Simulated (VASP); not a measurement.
**WSe2: single point with PBEsol**

WSe2, a slab with vacuum:

```
CELL_PARAMETERS angstrom
3.33035 0.00000 0.00000
-1.66518 2.88417 0.00000
0.00000 0.00000 21.56000
ATOMIC_POSITIONS crystal
Se 0.66667 0.33333 0.34417
Se 0.66667 0.33333 0.49758
W 0.33333 0.66667 0.42086
```

```json
{
 "Program": "VASP 6.6.1",
 "Task": "single point",
 "Functional": "PBEsol",
 "Potentials or basis": "VASP PAW PBE potentials, release 64 (Se, W_sv)",
 "Cutoff": "400 eV",
 "k mesh": "12 × 12 × 1",
 "Occupations": "gaussian, width 0.04 eV",
 "Spin": "no spin polarisation"
}
```

The largest force is 0.011 eV/Å. The band gap on the k mesh is 1.46 eV.

Forces on the atoms (eV/Å):
```
Se   0.000  0.000  0.000
Se   0.000  0.000 -0.011
W    0.000  0.000  0.010
```

Levels at points of the mesh, in eV from the valence-band top:
| k point | band 11 | band 12 | band 13 | band 14 | band 15 | band 16 |
| --- | --- | --- | --- | --- | --- | --- |
| (0.00, 0.00, 0.00) | -1.31 | -1.31 | -0.20 | 2.91 | 2.91 | 3.14 |
| (0.50, 0.00, 0.00) | -2.01 | -0.99 | -0.95 | 2.31 | 2.71 | 3.72 |

Wall time 38 s on 1 thread of Intel(R) Xeon(R) 6975P-C (Granite Rapids), with other jobs on the host, peak memory 0.28 GiB.

Caveat: the PAW data sets were made with another functional, which shifts forces and pressure a little; spin-orbit coupling is left out, which moves the levels of the heavy elements.
